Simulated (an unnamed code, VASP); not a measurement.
## One calculation of CoO, two programs

```
Co O
1.0
    -1.50800    1.50800    2.10725
     1.50800   -1.50800    2.10725
     1.50800    1.50800   -2.10725
Co O
1 1
Direct
  0.00000 0.00000 0.00000
  0.50000 0.50000 0.00000
```

Alike in both runs: functional PBE; k mesh 20 × 20 × 20; occupations gaussian, width 0.1 eV; collinear spin.

The unnamed code relaxed the structure, and its values are those at the end. VASP's run is a single point on that final structure, the one shown.

|  | VASP | unnamed code |
| --- | --- | --- |
| version | VASP 6.6.1 | unnamed code |
| potentials or method | VASP PAW PBE potentials, release 64 (Co, O) | scalar-relativistic, plane waves, PAW |
| plane-wave cutoff (eV) | 520 | 420 |
| valence electrons in the cell | 15 | 23 |

VASP gave:

- gap on the k mesh at the Fermi level (eV): none
- pressure (GPa): -0.7
- net moment per atom (μB): 1.44
- size of the moment on the site where the two differ most (μB): 2.54

Problem. What did the unnamed code give for the same quantities?

Solution. gap on the k mesh at the Fermi level (eV): none; pressure (GPa): 0.0; net moment per atom (μB): 1.46; size of the moment on the site where the two differ most (μB): 2.48.

Site moments also hang on the region over which each program counts them. A gap of «none» marks a metal or a gap that the smearing closes. With one functional, cell and mesh, what is left measures potentials, basis and numerics. VASP's potentials hold 15 valence electrons a cell and the unnamed code's 23, so a difference there can come from the potentials and not from the codes.

How long it took:

- unnamed code: 45 s of wall time on 1 thread of an Intel Xeon 6975P-C (Granite Rapids), started by `dft run input.yaml --threads 1 --pin off --max-ram 2560MiB --backend cpu --events-out ev --progress --plain --runs-dir out`.

Each run was timed once on a shared host, so it is rough. The unnamed code's time covers its whole relaxation, of 2 steps. The unnamed code was a development build.
